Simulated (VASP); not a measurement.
# Ni (Fm-3m) in VASP: a series of runs

Ni is run at these levels: PBE; tasks: single point.

Program: VASP 6.6.1. These are calculated values, not measurements. Logs are shortened: lines on timing, memory, paths and dates and some standing lists are left out, and cuts for length are marked.

## 1. The cell of the first run

Symmetry: Fm-3m, No. 225, cubic system. Conventional cell: a = 3.514 Å, b = 3.514 Å, c = 3.514 Å, α = 90.00°, β = 90.00°, γ = 90.00°. Within 3.3 Å of Ni (site symmetry m-3m) lie 12 Ni at 2.49 Å.

## 2. Single point, PBE

INCAR reads:

```
PREC = Accurate ; ENCUT = 520
EDIFF = 1E-6 ; ISMEAR = -1
SIGMA = 0.6 ; LREAL = False
LASPH = True ; NELM = 100
ALGO = Normal ; ISIF = 2
LWAVE = False ; LCHARG = False
GGA = PE ; NBANDS = 11
```

KPOINTS reads:

```
Automatic mesh
0
Gamma
  15 15 15
```

POSCAR reads:

```
Ni
1.0
    0.0000000000      1.7572466680      1.7572466680
    1.7572466680      0.0000000000      1.7572466680
    1.7572466680      1.7572466680      0.0000000000
Ni
1
Direct
    0.0000000000      0.0000000000      0.0000000000
```

Potentials or basis: VASP PAW PBE potentials, release 64 (Ni).

Launch:

```bash
$ cat potpaw_PBE.64/Ni/POTCAR > POTCAR
$ mpirun -np 1 vasp_std > vasp.out
```

OUTCAR:

```text
PREC = Accurate
   ENCUT = 520
   EDIFF = 1E-6
   ISMEAR = -1
   LREAL = False
   LASPH = True
   NELM = 100
   ISIF = 2
   GGA = PE

 ion  position               nearest neighbor table
   1  0.000  0.000  0.000-

  LATTYP: Found a face centered cubic cell.
 ALAT       =     3.5144933360

  Lattice vectors:

 A1 = (   0.0000000000,   1.7572466680,   1.7572466680)
 A2 = (   1.7572466680,   0.0000000000,   1.7572466680)
 A3 = (   1.7572466680,   1.7572466680,   0.0000000000)

Analysis of symmetry for initial positions (statically):
=====================================================================
 Subroutine PRICEL returns:
 Original cell was already a primitive cell.

 Routine SETGRP: Setting up the symmetry group for a
 face centered cubic supercell.

 Subroutine GETGRP returns: Found 48 space group operations
 (whereof 48 operations were pure point group operations)
 out of a pool of 48 trial point group operations.

The static configuration has the point symmetry O_h .

Analysis of symmetry for dynamics (positions and initial velocities):
=====================================================================
 Subroutine PRICEL returns:
 Original cell was already a primitive cell.

 Routine SETGRP: Setting up the symmetry group for a
 face centered cubic supercell.

 Subroutine GETGRP returns: Found 48 space group operations
 (whereof 48 operations were pure point group operations)
 out of a pool of 48 trial point group operations.

The dynamic configuration has the point symmetry O_h .

 Subroutine INISYM returns: Found 48 space group operations
 (whereof 48 operations are pure point group operations),
 and found     1 'primitive' translations

----------------------------------------------------------------------------------------

                                     Primitive cell

  volume of cell :      10.8525

  direct lattice vectors                    reciprocal lattice vectors
     0.000000000  1.757246668  1.757246668    -0.284536035  0.284536035  0.284536035
     1.757246668  0.000000000  1.757246668     0.284536035 -0.284536035  0.284536035
     1.757246668  1.757246668  0.000000000     0.284536035  0.284536035 -0.284536035

  length of vectors
     2.485122070  2.485122070  2.485122070     0.492830870  0.492830870  0.492830870

  position of ions in fractional coordinates (direct lattice)
     0.000000000  0.000000000  0.000000000

  ion indices of the primitive-cell ions
   primitive index   ion index
                 1           1

----------------------------------------------------------------------------------------

 KPOINTS: Automatic mesh

Automatic generation of k-mesh.
 Grid dimensions read from file:
 generate k-points for:   15   15   15

 Generating k-lattice:

  Cartesian coordinates                     Fractional coordinates (reciprocal lattice)
    -0.018969069  0.018969069  0.018969069     0.066666667  0.000000000  0.000000000
     0.018969069 -0.018969069  0.018969069     0.000000000  0.066666667  0.000000000
     0.018969069  0.018969069 -0.018969069     0.000000000  0.000000000  0.066666667

  Length of vectors
     0.032855391  0.032855391  0.032855391

  Shift w.r.t. Gamma in fractional coordinates (k-lattice)
     0.000000000  0.000000000  0.000000000

 Subroutine IBZKPT returns following result:
 ===========================================

 Found    120 irreducible k-points:

 Following reciprocal coordinates:
            Coordinates               Weight
  0.000000  0.000000  0.000000      1.000000
  0.066667  0.000000  0.000000      8.000000
  0.133333  0.000000  0.000000      8.000000
  0.200000  0.000000  0.000000      8.000000
  0.266667  0.000000  0.000000      8.000000
  0.333333  0.000000  0.000000      8.000000
[... 16 lines left out ...]
  0.133333  0.133333  0.000000      6.000000
  0.200000  0.133333  0.000000     24.000000
 [... further k-points ...]
   k-points           NKPTS =    120   k-points in BZ     NKDIM =    120   number of bands    NBANDS=     11
   number of dos      NEDOS =    301   number of ions     NIONS =      1
   total plane-waves  NPLWV =   5832
   dimension x,y,z NGX =    18 NGY =   18 NGZ =   18
   dimension x,y,z NGXF=    36 NGYF=   36 NGZF=   36
   ions per type =               1
   NGX,Y,Z   is equivalent  to a cutoff of  12.04, 12.04, 12.04 a.u.
   NGXF,Y,Z  is equivalent  to a cutoff of  24.08, 24.08, 24.08 a.u.
 SYSTEM =  unknown system
   PREC   = accura    normal or accurate (medium, high low for compatibility)
   ISTART =      0    job   : 0-new  1-cont  2-samecut
   ICHARG =      2    charge: 1-file 2-atom 10-const
   ISPIN  =      1    spin polarized calculation?
   LNONCOLLINEAR =      F non collinear calculations
   LSORBIT =      F    spin-orbit coupling
   LASPH  =      T    aspherical Exc in radial PAW
   ENCUT  =  520.0 eV  38.22 Ry    6.18 a.u.   4.62  4.62  4.62*2*pi/ulx,y,z
   NELM   =    100;   NELMIN=  2; NELMDL= -5     # of ELM steps
   EDIFF  = 0.1E-05   stopping-criterion for ELM
   LREAL  =      F    real-space projection
   EDIFFG = 0.1E-04   stopping-criterion for IOM
   NSW    =      0    number of steps for IOM
   IBRION =     -1    ionic relax: 0-MD 1-quasi-New 2-CG
   NFREE  =      0    steps in history (QN), initial steepest desc. (CG)
   ISIF   =      2    stress and relaxation
   ISYM   =      2    0-nonsym 1-usesym 2-fastsym
   POTIM  = 0.5000    time-step for ionic-motion
   TEBEG  =    0.0;   TEEND  =   0.0 temperature during run
   PSTRESS=    0.0 pullay stress
   NELECT =      10.0000    total number of electrons
   NUPDOWN=      -1.0000    fix difference up-down
   EMIN   =  10.00;   EMAX   =-10.00  energy-range for DOS
   EFERMI =   0.00;   METHOD = LEGACY
   ISMEAR =    -1;   SIGMA  =   0.60  broadening in eV -4-tet -1-fermi 0-gaus
   EFERMI_NEDOS =   21; number of points for ismear=-14 and -15
   IALGO  =     38    algorithm
   IMIX   =      4    mixing-type and parameters
     AMIX     =   0.40;   BMIX     =  1.00
     AMIX_MAG =   1.60;   BMIX_MAG =  1.00
  volume/ion in A,a.u.               =      10.85        73.24
  Fermi-wavevector in a.u.,A,eV,Ry     =   1.593060  3.010447 34.529407  2.537840
  Thomas-Fermi vector in A             =   2.691349
   LORBIT       =      0    0 simple, 1 ext, 2 COOP (PROOUT), +10 PAW based schemes
   GGA     = PE    functional components
   LHFCALC =     F    Hartree Fock is set to
   AEXX    =    0.0000 exact exchange contribution
   IVDW    =     0    specifies the selected vdW correction
   LEPSILON=     F    determine dielectric tensor
   LRPA    =     F    only Hartree local field effects (RPA)
 non-spin polarized calculation
  energy-cutoff  :      520.00
  volume of cell :       10.85
 maximum number of plane-waves:       303
   NGX =  9   NGY =  9   NGZ =  9

 number of electron      10.0000013 magnetization

 Free energy of the ion-electron system (eV)
  ---------------------------------------------------
  ext. energy  EPLUGINS =         0.00000000
  ---------------------------------------------------
  free energy    TOTEN  =        -6.31524167 eV

  energy without entropy =       -4.88008947  energy(sigma->0) =       -5.59766557

 E-fermi :   9.7358     XC(G=0): -13.2819

 val. band max:        9.6858764203   @ k =   0.4000   0.2667   0.0000
 cond. band min:       9.7696176533   @ k =   0.4667   0.0667   0.0000
 fundamental gap:      0.0837412330
 Fermi energy:         9.7357708971

 k-point     1 :       0.0000    0.0000    0.0000
  band No.  band energies     occupation
      1       0.3684      2.00000
      2       7.3257      1.96462
      3       7.3257      1.96462
      4       7.3257      1.96462
      5       8.4092      1.80245
      6       8.4092      1.80245
      7      33.0856      0.00000
      8      37.0273      0.00000
      9      37.0273      0.00000
     10      37.0273      0.00000
     11      40.0335      0.00000

 k-point     2 :       0.0667    0.0000    0.0000
  band No.  band energies     occupation
      1       0.5426      2.00000
      2       7.2784      1.96726
      3       7.3650      1.96226
      4       7.3650      1.96226
      5       8.3925      1.80735
      6       8.3925      1.80735
      7      32.5077      0.00000
      8      35.1067      0.00000
      9      36.6386      0.00000
     10      36.6386      0.00000
     11      40.6150      0.00000

 k-point     3 :       0.1333    0.0000    0.0000
  band No.  band energies     occupation
      1       1.0546      2.00000
      2       7.1551      1.97326
      3       7.4590      1.95601
      4       7.4590      1.95601
      5       8.3657      1.81499
      6       8.3657      1.81499
      7      29.8508      0.00000
      8      34.0757      0.00000
      9      35.9390      0.00000
     10      35.9390      0.00000
     11      41.1095      0.00000

 k-point     4 :       0.2000    0.0000    0.0000
  band No.  band energies     occupation
      1       1.8659      2.00000
      2       7.0130      1.97883
      3       7.5318      1.95047
      4       7.5318      1.95047
      5       8.4009      1.80491
      6       8.4009      1.80491
      7      26.4434      0.00000
      8      33.6192      0.00000
      9      35.3028      0.00000
     10      35.3028      0.00000
     11      41.1795      0.00000
[... 239 lines left out ...]
 k-point    22 :      -0.0667    0.0667    0.0000
  band No.  band energies     occupation
      1       0.8294      2.00000
      2       7.1933      1.97152
      3       7.4224      1.95855
      4       7.4390      1.95742
      5       8.3121      1.82946
      6       8.4293      1.79641
      7      31.5869      0.00000
      8      33.1573      0.00000
      9      35.7473      0.00000
     10      37.6821      0.00000
     11      40.1382      0.00000

 k-point    23 :       0.1333    0.1333    0.0000
  band No.  band energies     occupation
      1       1.2794      2.00000
      2       7.0000      1.97928
      3       7.5851      1.94600
      4       7.5851      1.94600
      5       8.1209      1.87305
      6       8.5255      1.76517
      7      31.7309      0.00000
      8      32.8635      0.00000
      9      32.8635      0.00000
     10      34.0134      0.00000
     11      40.7153      0.00000

 k-point    24 :       0.2000    0.1333    0.0000
  band No.  band energies     occupation
      1       1.8745      2.00000
      2       6.8391      1.98412
      3       7.6720      1.93784
      4       7.7105      1.93386
      5       8.0659      1.88352
      6       8.5901      1.74190
      7      29.1647      0.00000
      8      31.7494      0.00000
      9      32.1353      0.00000
     10      34.4260      0.00000
     11      38.9742      0.00000

 [... further k-points ...]
[... 5 lines left out ...]
  --------------------------------------------------------------------------------------
  -------------------------------------------------------------------------------------
  Total        0.6561648      0.6561648      0.6561648     -0.0000000     -0.0000000      0.0000000
  in kB       96.8713487     96.8713487     96.8713487     -0.0000000     -0.0000000      0.0000000
  external PRESSURE =      96.8713487 kB  Pullay stress =       0.0000000 kB

 VOLUME and BASIS-vectors are now :
 -----------------------------------------------------------------------------
  energy-cutoff  :      520.00
  volume of cell :       10.85
      direct lattice vectors                 reciprocal lattice vectors
     0.000000000  1.757246668  1.757246668    -0.284536035  0.284536035  0.284536035
     1.757246668  0.000000000  1.757246668     0.284536035 -0.284536035  0.284536035
     1.757246668  1.757246668  0.000000000     0.284536035  0.284536035 -0.284536035

 POSITION                                       TOTAL-FORCE (eV/Angst)
 -----------------------------------------------------------------------------------
      0.00000      0.00000      0.00000         0.000000     -0.000000      0.000000
 -----------------------------------------------------------------------------------
    total drift:                                0.000000      0.000000     -0.000000

  FREE ENERGIE OF THE ION-ELECTRON SYSTEM (eV)
  ---------------------------------------------------
  free  energy   TOTEN  =        -6.3152416702 eV

  energy  without entropy=       -4.8800894697  energy(sigma->0) =       -5.59766557
```

It took 7.7 s on 1 thread of Intel Xeon 6975P-C, shared host; peak memory 0.13 GiB.

What came out:

* Free energy: -6.3152 eV
* Pressure: 9.7 GPa
* Band gap on the k mesh: zero (band 5 reaches 9.32 eV, above the bottom of band 6 at 8.37 eV)

Levels at points of the mesh, in eV from the Fermi level:
```tsv
k point	band 1	band 2	band 3	band 4	band 5	band 6	band 7	band 8	band 9	band 10
(0.00, 0.00, 0.00)	-9.37	-2.41	-2.41	-2.41	-1.33	-1.33	23.35	27.29	27.29	27.29
```

Caveat: the run has no spin polarisation.

## 3. Single point, PBE

INCAR reads:

```
SYSTEM = Ni
PREC = Accurate
ENCUT = 520
EDIFF = 1E-7
ISMEAR = -1
SIGMA = 1.0
LREAL = .FALSE.
LASPH = .TRUE.
NELM = 80
ALGO = Normal
ISIF = 2
LWAVE = .FALSE.
LCHARG = .FALSE.
GGA = PE
NBANDS = 11
```

KPOINTS reads:

```
regular mesh
0
G
  15 15 15
  0 0 0
```

POSCAR is that of step 2.

Potentials or basis: VASP PAW PBE potentials, release 64 (Ni).

Launch:

```bash
$ cat potpaw_PBE.64/Ni/POTCAR > POTCAR
$ mpirun -np 1 vasp_std > vasp.out
```

Wall time 8.9 s (1 thread of Intel Xeon 6975P-C, shared host); peak memory 0.13 GiB.

It converged, with:

| Property | Result |
| --- | --- |
| Free energy | -7.4525 eV |
| Pressure | 21.5 GPa |
| Band gap on the k mesh | zero (band 5 reaches 9.25 eV, above the bottom of band 6 at 8.29 eV) |

Levels at points of the mesh, in eV from the Fermi level:
```tsv
k point	band 2	band 3	band 4	band 5	band 6	band 7	band 8	band 9	band 10	band 11
(0.00, 0.00, 0.00)	-2.95	-2.95	-2.95	-1.87	-1.87	22.89	26.83	26.83	26.83	29.81
```

Caveat: the run has no spin polarisation. Spin polarisation is off, so any magnetic state and its effect on volume and gap are missing.

## 4. Single point, PBE, collinear spin, ferromagnetic start

This run uses another cell than the first one, of 10.90 Å³/atom, 1.004 times its volume.

INCAR reads:

```
ALGO     = Normal         # electronic algorithm
EDIFF    = 1E-6           # SCF threshold, eV
ENCUT    = 520            # plane-wave cutoff, eV
GGA      = PE             # functional
ISIF     = 2              # what is computed and relaxed
ISMEAR   = -1             # smearing method
ISPIN    = 2              # spin polarisation
LASPH    = True           # aspherical terms in the spheres
LCHARG   = True           # write CHGCAR
LELF     = True           # ELF
LMAXMIX  = 4              # l up to which the mixer works
LORBIT   = 11             # projections on sites
LREAL    = False          # projectors in reciprocal space
LVHAR    = True         
LWAVE    = False          # write WAVECAR
MAGMOM   = 0.672          # initial moments
NBANDS   = 15             # bands
NELM     = 150            # most SCF steps
PREC     = Accurate       # precision mode
SIGMA    = 0.1            # smearing width, eV
```

KPOINTS reads:

```
k-points
0
Gamma
  8 8 8
```

POSCAR reads:

```
Ni
1.0
    0.0000000000      1.7596893146      1.7596893146
    1.7596893146      0.0000000000      1.7596893146
    1.7596893146      1.7596893146      0.0000000000
Ni
1
Direct
    0.0000000000      0.0000000000      0.0000000000
```

Launch:

```bash
$ cat potpaw_PBE.64/Ni/POTCAR > POTCAR
$ mpirun -np 1 vasp_std > vasp.out
```

It took 5.9 s on 1 thread of Intel Xeon 6975P-C (Granite Rapids), shared host; peak memory 0.13 GiB.

The run converged. Its results:

- Free energy: -5.4987 eV
- Pressure: 0.4 GPa
- Net moment: 0.69 μB per cell
- Site moments: Ni +0.70 μB
- Valence electrons inside the program's atomic spheres: Ni 9.30

Levels at points of the mesh, in eV from the Fermi level:
Spin up:
| k point | band 2 | band 3 | band 4 | band 5 | band 6 | band 7 | band 8 | band 9 |
| --- | --- | --- | --- | --- | --- | --- | --- | --- |
| (0.00, 0.00, 0.00) | -2.46 | -2.46 | -2.46 | -1.30 | -1.30 | 23.72 | 27.56 | 27.56 |
| (0.50, 0.00, 0.00) | -2.45 | -2.45 | -0.64 | -0.64 | -0.28 | 5.63 | 22.21 | 24.64 |
| (0.50, 0.50, 0.00) | -4.21 | -0.60 | -0.51 | -0.51 | 2.45 | 9.19 | 14.81 | 14.81 |
Spin down:
| k point | band 2 | band 3 | band 4 | band 5 | band 6 | band 7 |
| --- | --- | --- | --- | --- | --- | --- |
| (0.00, 0.00, 0.00) | -1.66 | -1.66 | -1.66 | -0.64 | -0.64 | 23.57 |
| (0.50, 0.00, 0.00) | -1.77 | -1.77 | -0.33 | 0.18 | 0.18 | 6.09 |
| (0.50, 0.50, 0.00) | -3.55 | 0.09 | 0.41 | 0.41 | 2.43 | 9.47 |

Caveat: the k points lie up to 0.39 Å⁻¹ apart.

## 5. Summary

```tsv
spin	cell	k mesh	smearing	gap on the mesh (eV)	pressure (GPa)
off	a = 2.485 Å, angles 60.0°, 1 atom	15 × 15 × 15	fermi-dirac 0.6 eV	none	9.7
off	a = 2.485 Å, angles 60.0°, 1 atom	15 × 15 × 15	fermi-dirac 1 eV	none	21.5
collinear, ferromagnetic start	a = 2.489 Å, angles 60.0°, 1 atom	8 × 8 × 8	fermi-dirac 0.1 eV	none	0.4
```

Alike in all rows: task single point; level PBE; potentials or basis VASP PAW PBE potentials, release 64 (Ni); cutoff (eV) 520.

Caveats: some runs use coarse meshes.

Absolute energies hang on the potentials; compare differences alone.
